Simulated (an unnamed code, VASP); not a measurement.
**In: VASP beside the unnamed code**

```
CELL_PARAMETERS angstrom
5.87075 0.00000 0.00000
0.00000 5.87075 0.00000
0.00000 0.00000 5.87075
ATOMIC_POSITIONS crystal
In 0.00000 0.00000 0.00000
In 0.50000 0.50000 0.50000
In 0.25000 0.00000 0.50000
In 0.75000 0.00000 0.50000
In 0.50000 0.25000 0.00000
In 0.50000 0.75000 0.00000
In 0.00000 0.50000 0.25000
In 0.00000 0.50000 0.75000
```

Alike in both runs: functional LDA; k mesh 5 × 5 × 5; occupations fermi-dirac, width 0.1 eV; no spin polarisation.

The unnamed code relaxed the structure, and its values are those at the end. VASP's run is a single point on that final structure, the one shown.

|  | VASP | unnamed code |
| --- | --- | --- |
| version | VASP 6.6.1 | unnamed code |
| potentials or method | VASP PAW LDA potentials, release 64 (In_d), cutoff 520 eV | plane waves (420 eV) with PAW, scalar-relativistic |
| valence electrons in the cell | 104 | 104 |

```csv
,VASP,unnamed code,unnamed code less VASP
pressure (GPa),0.0,0.0,-0.03
```

LDA's correlation is that of Perdew and Zunger in VASP and of Perdew and Wang (1992) in the unnamed code.
